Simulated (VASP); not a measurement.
# TiSi18N24 (a cell with a defect) in VASP: notebook, part 2 of 2

VASP 6.6.1.

**4. Single point, PBE**

INCAR reads:

```
ALGO = Normal ; EDIFF = 1E-6
ENCUT = 520 ; GGA = PE
GGA_COMPAT = F ; ISIF = 2
ISMEAR = -1 ; ISYM = -1
LASPH = T ; LCHARG = T
LELF = T ; LREAL = Auto
LVHAR = T ; LWAVE = F
NBANDS = 129 ; NELM = 120
PREC = Accurate ; SIGMA = 0.01
```

KPOINTS reads:

```
explicit points
1
Reciprocal
  0.25000000   0.25000000   0.25000000 1
```

POSCAR reads:

```
TiSi18N24
1.0
    7.6633883300      0.0000000000      0.0000000000
   -3.8316941700      6.6366889800      0.0000000000
    0.0000000000      0.0000000000      8.7784169900
Si N Ti
18 24 1
Direct
    0.2285890395      0.8250975775      0.2495240318
    0.4052782523      0.2332993161      0.0840626506
    0.8230814688      0.5919248306      0.0840714221
    0.1749831934      0.4116495452      0.2485917452
    0.5934782992      0.7671362957      0.2498261364
    0.7689923553      0.1740120719      0.0839941872
    0.2350616741      0.8124557315      0.5839803470
    0.4047677450      0.2290990288      0.4140605310
    0.8229179270      0.5864796455      0.4145587985
    0.1492727838      0.3799706461      0.5835743513
    0.5869412872      0.7570541599      0.5837436301
    0.7710339274      0.1737049911      0.4145142574
    0.2284193735      0.8250484566      0.9182674973
    0.4043602669      0.2291366982      0.7538800000
    0.8229124259      0.5859631228      0.7531765702
    0.1752333848      0.4119774195      0.9189737750
    0.5939946553      0.7674207749      0.9179194847
    0.7709886906      0.1737679743      0.7531425094
    0.3351398093      0.6711789589      0.2490150562
    0.6651274381      0.3311190274      0.0841051411
    0.9671655019      0.6693913205      0.2490032089
    0.2957312294      0.9713870907      0.0838069097
    0.6686690006      0.6985213582      0.0839916811
    0.3306309781      0.3031736166      0.2501927173
    0.0311141817      0.3311389168      0.0836941331
    0.6996756854      0.0278854412      0.2499169272
    0.3280598611      0.6516817366      0.5838487743
    0.6620230865      0.3263282348      0.4168449738
    0.9642009222      0.6666393458      0.5838642669
    0.2920369895      0.9647904278      0.4213944273
    0.6657359175      0.6925763756      0.4166669235
    0.3259516238      0.2903749152      0.5838510526
    0.0258536403      0.3542029779      0.4068472714
    0.7184582005      0.0267511406      0.5837659576
    0.3355624010      0.6715802132      0.9185528563
    0.6616883073      0.3260417968      0.7515194377
    0.9668825618      0.6695368750      0.9187852444
    0.2914825911      0.9647250337      0.7466637786
    0.6665995792      0.6931726067      0.7509492893
    0.3308655318      0.3036401142      0.9178069359
    0.0258938554      0.3539423057      0.7605315409
    0.7011101037      0.0281854401      0.9177450797
    0.0414037455      0.0128128650      0.5852058527
```

Potentials or basis: VASP PAW PBE potentials, release 64 (Si, N, Ti_sv).

Launch:

```
> cat potpaw_PBE.64/Si/POTCAR potpaw_PBE.64/N/POTCAR potpaw_PBE.64/Ti_sv/POTCAR > POTCAR
> mpirun -np 1 vasp_std > vasp.out
```

OUTCAR:

```text
EDIFF = 1E-6
   ENCUT = 520
   GGA = PE
   ISIF = 2
   ISMEAR = -1
   ISYM = -1
   LASPH = T
   LREAL = Auto
   NELM = 120
   PREC = Accurate

 ion  position               nearest neighbor table
   1  0.229  0.825  0.250-  19 1.74  21 1.75  22 1.75  30 1.77  13 2.91   7 2.94   4 2.98   5 3.04
                             8 3.05   3 3.07   9 3.07   2 3.08
   2  0.405  0.233  0.084-  20 1.74  24 1.75  22 1.75  40 1.75   8 2.90  14 2.90   3 3.00   6 3.04
                             4 3.08   1 3.08  16 3.08  13 3.08
   3  0.823  0.592  0.084-  21 1.74  37 1.74  23 1.74  20 1.74   9 2.90  15 2.91   2 3.00   6 3.02
                             5 3.06  17 3.06   1 3.07  13 3.07
   4  0.175  0.412  0.249-  33 1.71  25 1.74  19 1.74  24 1.76  16 2.89  10 2.95   1 2.98   5 3.00
                            12 3.06   6 3.07   2 3.08   8 3.10
   5  0.593  0.767  0.250-  19 1.73  26 1.74  23 1.74  31 1.76  17 2.91  11 2.93   4 3.00   1 3.04
                             3 3.06  12 3.07   6 3.08   9 3.09
   6  0.769  0.174  0.084-  20 1.74  26 1.75  25 1.75  42 1.75  12 2.90  18 2.90   3 3.02   2 3.04
                             4 3.07  16 3.07  17 3.07   5 3.08
   7  0.235  0.812  0.584-  27 1.70  30 1.76  38 1.76  29 1.80  43 2.62  11 2.93  13 2.94   1 2.94
                            10 3.04  15 3.12   9 3.12
   8  0.405  0.229  0.414-  28 1.72  24 1.74  32 1.76  30 1.76  43 2.85   2 2.90  14 2.98   9 3.00
                            12 3.04   1 3.05   4 3.10  10 3.11
   9  0.823  0.586  0.415-  21 1.74  28 1.74  31 1.76  29 1.76   3 2.90  15 2.97  12 2.98   8 3.00
                             1 3.07   5 3.09  11 3.09   7 3.12
  10  0.149  0.380  0.584-  33 1.78  41 1.78  32 1.80  27 1.83  43 2.50  12 2.92  18 2.92   4 2.95
                            16 2.95   7 3.04   8 3.11  14 3.11  11 3.15
  11  0.587  0.757  0.584-  27 1.73  31 1.75  39 1.75  34 1.79   7 2.93   5 2.93  17 2.93  43 3.02
                             9 3.09  15 3.09  12 3.14  18 3.15  10 3.15
  12  0.771  0.174  0.415-  26 1.74  33 1.74  28 1.74  34 1.78   6 2.90  10 2.92  18 2.97   9 2.98
                             8 3.04   4 3.06   5 3.07  11 3.14
  13  0.228  0.825  0.918-  35 1.74  37 1.75  22 1.75  38 1.77   1 2.91   7 2.94  16 2.98  17 3.05
                            14 3.05   3 3.07  15 3.07   2 3.08
  14  0.404  0.229  0.754-  36 1.73  40 1.74  32 1.76  38 1.76  43 2.84   2 2.90   8 2.98  15 3.00
                            18 3.04  13 3.05  16 3.10  10 3.11
  15  0.823  0.586  0.753-  36 1.74  37 1.74  29 1.76  39 1.76   3 2.91   9 2.97  18 2.98  14 3.00
[... 204 lines left out ...]
 maximum number of plane-waves:     12026
 NGX is ok and might be reduce to    56
   NGX = 29   NGY = 29   NGZ = 33

 number of electron     203.9999997 magnetization

 Free energy of the ion-electron system (eV)
  ---------------------------------------------------
  ext. energy  EPLUGINS =         0.00000000
  ---------------------------------------------------
  free energy    TOTEN  =      -345.31931898 eV

  energy without entropy =     -345.31931867  energy(sigma->0) =     -345.31931883

 E-fermi :  10.5109     XC(G=0): -11.0041

 val. band max:       10.3659198137   @ k =   0.2500   0.2500   0.2500
 cond. band min:      10.6559014561   @ k =   0.2500   0.2500   0.2500
 fundamental gap:      0.2899816424
 Fermi energy:        10.5109101484

 k-point     1 :       0.2500    0.2500    0.2500
  band No.  band energies     occupation
      1     -46.6007      2.00000
      2     -23.2371      2.00000
      3     -22.9696      2.00000
      4     -22.7959      2.00000
      5     -10.6686      2.00000
      6     -10.2577      2.00000
[... 106 lines left out ...]
    113      12.3984      0.00000
    114      12.5007      0.00000
 [bands above 114 left out]

------------------------ aborting loop because EDIFF is reached ----------------------------------------

  FORCE on cell =-STRESS in cart. coord.  units (eV):
  Direction    XX          YY          ZZ          XY          YZ          ZX
  --------------------------------------------------------------------------------------
  -------------------------------------------------------------------------------------
  Total        4.1805276      6.0749896     10.2355904      0.4637291      0.1040537     -0.0345541
  in kB       15.0021386     21.8005583     36.7311879      1.6641269      0.3734046     -0.1239998
  external PRESSURE =      24.5112949 kB  Pullay stress =       0.0000000 kB

 VOLUME and BASIS-vectors are now :
 -----------------------------------------------------------------------------
  energy-cutoff  :      520.00
  volume of cell :      446.47
      direct lattice vectors                 reciprocal lattice vectors
     7.663388330  0.000000000  0.000000000     0.130490582  0.075338772  0.000000000
    -3.831694170  6.636688980  0.000000000     0.000000000  0.150677545  0.000000000
     0.000000000  0.000000000  8.778416990     0.000000000  0.000000000  0.113915755

 POSITION                                       TOTAL-FORCE (eV/Angst)
 -----------------------------------------------------------------------------------
     -1.40975      5.47592      2.19043         0.002657      0.002398      0.001372
      2.21187      1.54834      0.73794         0.002090     -0.003586     -0.000950
      4.03952      3.92842      0.73801        -0.013471     -0.004959      0.000842
     -0.23635      2.73199      2.18224         0.000558      0.011692     -0.001640
      1.60862      5.09124      2.19308        -0.002122      0.001223      0.003513
      5.22633      1.15486      0.73734        -0.004978      0.007823     -0.002126
[... 35 lines left out ...]
      5.26488      0.18706      8.05635        -0.001578     -0.007878     -0.000291
      0.26820      0.08503      5.13718        -0.037493     -0.021640     -0.004353
 -----------------------------------------------------------------------------------
    total drift:                               -0.011644     -0.000169     -0.006691

  FREE ENERGIE OF THE ION-ELECTRON SYSTEM (eV)
  ---------------------------------------------------
  free  energy   TOTEN  =      -345.3193189835 eV

  energy  without entropy=     -345.3193186705  energy(sigma->0) =     -345.31931883
```

OSZICAR:

```text
N       E                     dE             d eps       ncg     rms          rms(c)
DAV:   1     0.121541553195E+04    0.12154E+04   -0.10087E+05   266   0.150E+03
DAV:   2    -0.264104507322E+03   -0.14795E+04   -0.14233E+04   306   0.335E+02
DAV:   3    -0.388631657905E+03   -0.12453E+03   -0.12262E+03   324   0.106E+02
DAV:   4    -0.394789018814E+03   -0.61574E+01   -0.60813E+01   364   0.213E+01
DAV:   5    -0.395050266009E+03   -0.26125E+00   -0.26004E+00   388   0.354E+00    0.511E+01
DAV:   6    -0.347948069992E+03    0.47102E+02   -0.24507E+02   316   0.380E+01    0.264E+01
DAV:   7    -0.348880562662E+03   -0.93249E+00   -0.93112E+01   380   0.264E+01    0.172E+01
DAV:   8    -0.345471739791E+03    0.34088E+01   -0.94810E+00   364   0.986E+00    0.913E+00
DAV:   9    -0.345292042845E+03    0.17970E+00   -0.12700E+00   340   0.332E+00    0.425E+00
DAV:  10    -0.345325545480E+03   -0.33503E-01   -0.40891E-01   372   0.208E+00    0.156E+00
DAV:  11    -0.345317112009E+03    0.84335E-02   -0.15068E-01   340   0.126E+00    0.604E-01
DAV:  12    -0.345318624921E+03   -0.15129E-02   -0.19947E-02   308   0.436E-01    0.302E-01
DAV:  13    -0.345318949173E+03   -0.32425E-03   -0.22773E-03   348   0.210E-01    0.136E-01
DAV:  14    -0.345319296683E+03   -0.34751E-03   -0.18616E-03   348   0.147E-01    0.681E-02
DAV:  15    -0.345319305561E+03   -0.88786E-05   -0.28285E-04   316   0.608E-02    0.337E-02
DAV:  16    -0.345319316716E+03   -0.11155E-04   -0.66334E-05   292   0.259E-02    0.158E-02
DAV:  17    -0.345319318002E+03   -0.12853E-05   -0.75747E-06   284   0.825E-03    0.596E-03
DAV:  18    -0.345319318983E+03   -0.98193E-06   -0.13350E-06   196   0.372E-03
   1 F= -.34531932E+03 E0= -.34531932E+03  d E =-.312964E-06
```

Run time: 6.4 min. Hardware: 1 thread of Intel Xeon 8259CL, shared host; peak memory 0.55 GiB.

What came out:

| Item | Value |
| --- | --- |
| Free energy | -345.3193 eV |
| Pressure | 2.5 GPa |
| Largest force | 0.044 eV/Å |

Forces in eV/Å, atoms in the order of the input:
```
Si   0.003  0.002  0.001
Si   0.002 -0.004 -0.001
Si  -0.013 -0.005  0.001
Si   0.001  0.012 -0.002
Si  -0.002  0.001  0.004
Si  -0.005  0.008 -0.002
Si  -0.007  0.009 -0.002
Si   0.006 -0.003  0.008
Si  -0.014  0.003  0.001
Si   0.005  0.025 -0.001
Si   0.008  0.013 -0.005
Si  -0.003  0.011 -0.004
Si  -0.001  0.003  0.000
Si   0.008 -0.001 -0.006
Si  -0.014  0.007 -0.003
Si   0.006  0.011  0.005
Si  -0.003  0.007 -0.002
Si  -0.006  0.009 -0.003
N    0.008 -0.007  0.000
N    0.002  0.004  0.002
N   -0.002 -0.007  0.001
N   -0.001  0.009  0.001
N    0.015 -0.004 -0.001
N   -0.005  0.000  0.003
N    0.005 -0.002  0.001
N   -0.002 -0.008  0.002
N   -0.002 -0.019  0.002
N   -0.005 -0.003 -0.001
N    0.004 -0.004  0.001
N    0.001  0.005  0.001
N    0.006 -0.003  0.002
N    0.007  0.009 -0.001
N    0.014 -0.013  0.004
N    0.009 -0.007  0.004
N    0.007 -0.007  0.000
N   -0.003 -0.003  0.002
N   -0.001 -0.008 -0.002
N    0.001  0.005 -0.001
N    0.004 -0.008  0.000
N   -0.006 -0.001 -0.002
N    0.014 -0.009 -0.001
N   -0.002 -0.008  0.000
Ti  -0.037 -0.022 -0.004
```

Levels at points of the mesh, in eV from the Fermi level:
```csv
k point,band 98,band 99,band 100,band 101,band 102,band 103,band 104,band 105,band 106,band 107
"(0.25, 0.25, 0.25)",-4.18,-4.07,-3.91,-0.37,-0.15,0.14,0.67,0.77,1.18,1.35
```
